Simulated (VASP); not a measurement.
# SnS2 (P-3m1) in VASP: further runs, part 2 of 2

VASP 6.6.1. The steps go on from the part before.

## (4) Relaxation of the atoms, PBE

Input file INCAR:

```
ALGO = Normal ; EDIFF = 1E-7
EDIFFG = -0.01 ; ENCUT = 450
GGA = PE ; GGA_COMPAT = F
IBRION = 2 ; ISIF = 2
ISMEAR = 0 ; LASPH = T
LCHARG = F ; LREAL = F
LWAVE = F ; NELM = 120
NELMIN = 4 ; NSW = 80
PREC = Accurate ; SIGMA = 0.01
```

Input file KPOINTS:

```
k-points
0
Gamma
  5 5 3
```

Input file POSCAR:

```
SnS2
1.0
    3.6390000000      0.0000000000      0.0000000000
   -1.8195000000      3.1514700000      0.0000000000
    0.0000000000      0.0000000000      5.8680000000
Sn S
1 2
Direct
    0.0000000000      0.0000000000      0.0000000000
    0.3333333333      0.6666666667      0.2500000000
    0.6666666667      0.3333333333      0.7500000000
```

Potentials or basis: VASP PAW PBE potentials, release 64 (Sn_d, S).

Launch:

```console
> cat potpaw_PBE.64/Sn_d/POTCAR potpaw_PBE.64/S/POTCAR > POTCAR
> mpirun -np 1 vasp_std > vasp.out
```

OUTCAR:

```text
EDIFF = 1E-7
   EDIFFG = -0.01
   ENCUT = 450
   GGA = PE
   IBRION = 2
   ISIF = 2
   ISMEAR = 0
   LASPH = T
   LREAL = F
   NELM = 120
   NELMIN = 4
   NSW = 80
   PREC = Accurate

 ion  position               nearest neighbor table
   1  0.000  0.000  0.000-   2 2.56   3 2.56   3 2.56   2 2.56   3 2.56   2 2.56
   2  0.333  0.667  0.250-   1 2.56   1 2.56   1 2.56
   3  0.667  0.333  0.750-   1 2.56   1 2.56   1 2.56

  LATTYP: Found a hexagonal cell.
 ALAT       =     3.6390000000
 C/A-ratio  =     1.6125309151

  Lattice vectors:

 A1 = (   3.6390000000,   0.0000000000,   0.0000000000)
 A2 = (  -1.8195000000,   3.1514700000,   0.0000000000)
 A3 = (   0.0000000000,   0.0000000000,   5.8680000000)

Analysis of symmetry for initial positions (statically):
=====================================================================
 Subroutine PRICEL returns:
 Original cell was already a primitive cell.

 Routine SETGRP: Setting up the symmetry group for a
 hexagonal supercell.

 Subroutine GETGRP returns: Found 12 space group operations
 (whereof 12 operations were pure point group operations)
 out of a pool of 24 trial point group operations.

The static configuration has the point symmetry D_3d.

Analysis of symmetry for dynamics (positions and initial velocities):
=====================================================================
 Subroutine PRICEL returns:
 Original cell was already a primitive cell.

 Routine SETGRP: Setting up the symmetry group for a
 hexagonal supercell.

 Subroutine GETGRP returns: Found 12 space group operations
 (whereof 12 operations were pure point group operations)
 out of a pool of 24 trial point group operations.

The dynamic configuration has the point symmetry D_3d.

 Subroutine INISYM returns: Found 12 space group operations
 (whereof 12 operations are pure point group operations),
 and found     1 'primitive' translations

----------------------------------------------------------------------------------------

                                     Primitive cell

  volume of cell :      67.2954

  direct lattice vectors                    reciprocal lattice vectors
     3.639000000  0.000000000  0.000000000     0.274800769  0.158656119  0.000000000
    -1.819500000  3.151470000  0.000000000     0.000000000  0.317312238  0.000000000
     0.000000000  0.000000000  5.868000000     0.000000000  0.000000000  0.170415815

  length of vectors
     3.639000000  3.639003079  5.868000000     0.317312507  0.317312238  0.170415815

  position of ions in fractional coordinates (direct lattice)
     0.000000000  0.000000000  0.000000000
     0.333333333  0.666666667  0.250000000
     0.666666667  0.333333333  0.750000000

  ion indices of the primitive-cell ions
   primitive index   ion index
                 1           1
                 2           2
                 3           3

----------------------------------------------------------------------------------------

 KPOINTS: k-points

Automatic generation of k-mesh.
 Grid dimensions read from file:
 generate k-points for:    5    5    3

 Generating k-lattice:

  Cartesian coordinates                     Fractional coordinates (reciprocal lattice)
     0.054960154  0.031731224  0.000000000     0.200000000  0.000000000  0.000000000
     0.000000000  0.063462448  0.000000000     0.000000000  0.200000000  0.000000000
     0.000000000  0.000000000  0.056805272     0.000000000  0.000000000  0.333333333

  Length of vectors
     0.063462501  0.063462448  0.056805272

  Shift w.r.t. Gamma in fractional coordinates (k-lattice)
     0.000000000  0.000000000  0.000000000

 Subroutine IBZKPT returns following result:
 ===========================================

 Found     12 irreducible k-points:

 Following reciprocal coordinates:
            Coordinates               Weight
  0.000000  0.000000  0.000000      1.000000
  0.200000  0.000000  0.000000      6.000000
  0.400000 -0.000000  0.000000      6.000000
  0.200000  0.200000  0.000000      6.000000
  0.400000  0.200000  0.000000      6.000000
  0.000000  0.000000  0.333333      2.000000
  0.200000  0.000000  0.333333      6.000000
  0.000000  0.200000  0.333333      6.000000
  0.400000 -0.000000  0.333333      6.000000
  0.000000  0.400000  0.333333      6.000000
  0.200000  0.200000  0.333333     12.000000
  0.400000  0.200000  0.333333     12.000000
   k-points           NKPTS =     12   k-points in BZ     NKDIM =     12   number of bands    NBANDS=     17
   number of dos      NEDOS =    301   number of ions     NIONS =      3
   total plane-waves  NPLWV =  32928
   dimension x,y,z NGX =    28 NGY =   28 NGZ =   42
   dimension x,y,z NGXF=    56 NGYF=   56 NGZF=   84
   ions per type =               1   2
   NGX,Y,Z   is equivalent  to a cutoff of  12.79, 12.79, 11.90 a.u.
   NGXF,Y,Z  is equivalent  to a cutoff of  25.58, 25.58, 23.80 a.u.
 SYSTEM =  unknown system
   PREC   = accura    normal or accurate (medium, high low for compatibility)
   ISTART =      0    job   : 0-new  1-cont  2-samecut
   ICHARG =      2    charge: 1-file 2-atom 10-const
   ISPIN  =      1    spin polarized calculation?
   LNONCOLLINEAR =      F non collinear calculations
   LSORBIT =      F    spin-orbit coupling
   LASPH  =      T    aspherical Exc in radial PAW
   ENCUT  =  450.0 eV  33.07 Ry    5.75 a.u.   6.29  6.29 10.15*2*pi/ulx,y,z
   NELM   =    120;   NELMIN=  4; NELMDL= -5     # of ELM steps
   EDIFF  = 0.1E-06   stopping-criterion for ELM
   LREAL  =      F    real-space projection
   EDIFFG = -.1E-01   stopping-criterion for IOM
   NSW    =     80    number of steps for IOM
   IBRION =      2    ionic relax: 0-MD 1-quasi-New 2-CG
   NFREE  =      1    steps in history (QN), initial steepest desc. (CG)
   ISIF   =      2    stress and relaxation
   ISYM   =      2    0-nonsym 1-usesym 2-fastsym
   POTIM  = 0.5000    time-step for ionic-motion
   TEBEG  =    0.0;   TEEND  =   0.0 temperature during run
   PSTRESS=    0.0 pullay stress
   NELECT =      26.0000    total number of electrons
   NUPDOWN=      -1.0000    fix difference up-down
   EMIN   =  10.00;   EMAX   =-10.00  energy-range for DOS
   EFERMI =   0.00;   METHOD = LEGACY
   ISMEAR =     0;   SIGMA  =   0.01  broadening in eV -4-tet -1-fermi 0-gaus
   EFERMI_NEDOS =   21; number of points for ismear=-14 and -15
   IALGO  =     38    algorithm
   IMIX   =      4    mixing-type and parameters
     AMIX     =   0.40;   BMIX     =  1.00
     AMIX_MAG =   1.60;   BMIX_MAG =  1.00
  volume/ion in A,a.u.               =      22.43       151.38
  Fermi-wavevector in a.u.,A,eV,Ry     =   1.192351  2.253217 19.343419  1.421701
  Thomas-Fermi vector in A             =   2.328391
   LORBIT       =      0    0 simple, 1 ext, 2 COOP (PROOUT), +10 PAW based schemes
   GGA     = PE    functional components
   LHFCALC =     F    Hartree Fock is set to
   AEXX    =    0.0000 exact exchange contribution
   IVDW    =     0    specifies the selected vdW correction
   LEPSILON=     F    determine dielectric tensor
   LRPA    =     F    only Hartree local field effects (RPA)
 conjugate gradient relaxation of ions
 non-spin polarized calculation
 Gauss-broadening in eV      SIGMA  =   0.01
  energy-cutoff  :      450.00
  volume of cell :       67.30
 maximum number of plane-waves:      1470
 NGX is ok and might be reduce to    28

--------------------------------------- Ionic step        1  -------------------------------------------

 number of electron      26.0000001 magnetization

 Free energy of the ion-electron system (eV)
  ---------------------------------------------------
  ext. energy  EPLUGINS =         0.00000000
  ---------------------------------------------------
  free energy    TOTEN  =       -13.11701613 eV

  energy without entropy =      -13.11701613  energy(sigma->0) =      -13.11701613

------------------------ aborting loop because EDIFF is reached ----------------------------------------

  FORCE on cell =-STRESS in cart. coord.  units (eV):
  Direction    XX          YY          ZZ          XY          YZ          ZX
  --------------------------------------------------------------------------------------
  -------------------------------------------------------------------------------------
  Total        1.8747757      1.8747799      1.6278255      0.0000000      0.0000000     -0.0000000
  in kB       44.6348982     44.6349989     38.7554784      0.0000000      0.0000000     -0.0000000
  external PRESSURE =      42.6751252 kB  Pullay stress =       0.0000000 kB
[... 59 lines left out ...]
  energy  without entropy=      -13.1202228963  energy(sigma->0) =      -13.12022290

--------------------------------------- Ionic step        3  -------------------------------------------

 number of electron      25.9999998 magnetization

 Free energy of the ion-electron system (eV)
  ---------------------------------------------------
  ext. energy  EPLUGINS =         0.00000000
  ---------------------------------------------------
  free energy    TOTEN  =       -13.12095209 eV

  energy without entropy =      -13.12095209  energy(sigma->0) =      -13.12095209

 E-fermi :   4.8425     XC(G=0):  -9.6752

 val. band max:        4.7941310608   @ k =   0.0000   0.0000   0.0000
 cond. band min:       6.2302345165   @ k =   0.0000   0.4000   0.3333
 fundamental gap:      1.4361034557
 Fermi energy:         4.8425318974

 k-point     1 :       0.0000    0.0000    0.0000
  band No.  band energies     occupation
      1     -16.1388      2.00000
      2     -16.1388      2.00000
      3     -16.0955      2.00000
      4     -16.0680      2.00000
      5     -16.0680      2.00000
      6      -8.9907      2.00000
[... 9 lines left out ...]
     16      10.2938      0.00000
     17      10.2939      0.00000
[... 248 lines left out ...]
  FREE ENERGIE OF THE ION-ELECTRON SYSTEM (eV)
  ---------------------------------------------------
  free  energy   TOTEN  =       -13.1209520879 eV

  energy  without entropy=      -13.1209520879  energy(sigma->0) =      -13.12095209

 reached required accuracy - stopping structural energy minimisation
```

Wall time 40 s (1 thread of AMD EPYC 7R13 (Zen 3), shared host); peak memory 0.14 GiB.

What came out:

- Free energy: -13.1210 eV
- Energy gained by relaxing: 1.3 meV/atom
- Ionic steps: 3
- Pressure after relaxing: 3.4 GPa
- Largest force after relaxing: 0.003 eV/Å
- Band gap on the k mesh: 1.44 eV (least direct gap 1.95 eV)

Forces in eV/Å, atoms in the order of the input:
```
Sn   0.000  0.000  0.000
S    0.000  0.000 -0.003
S    0.000  0.000  0.003
```

The path:
```
step  energy change (eV)  largest force (eV/Å)  pressure (GPa)
   1              0.0000                0.2160            4.27
   2             -0.0032                0.0928            3.79
   3             -0.0039                0.0035            3.41
```

Final structure:
```xyz
3
Lattice="3.6390 0.0000 0.0000 -1.8195 3.1515 0.0000 0.0000 0.0000 5.8680" Properties=species:S:1:pos:R:3 pbc="T T T"
Sn    0.0000    0.0000    0.0000
S     0.0000    2.1010    1.4857
S     1.8195    1.0505    4.3823
```

Caveat: spin-orbit coupling is left out, which moves the levels of the heavy elements; this functional lacks dispersion, which binds layers or chains, so the pressure and a relaxed spacing across them are unreliable. A k mesh can miss the band edges.
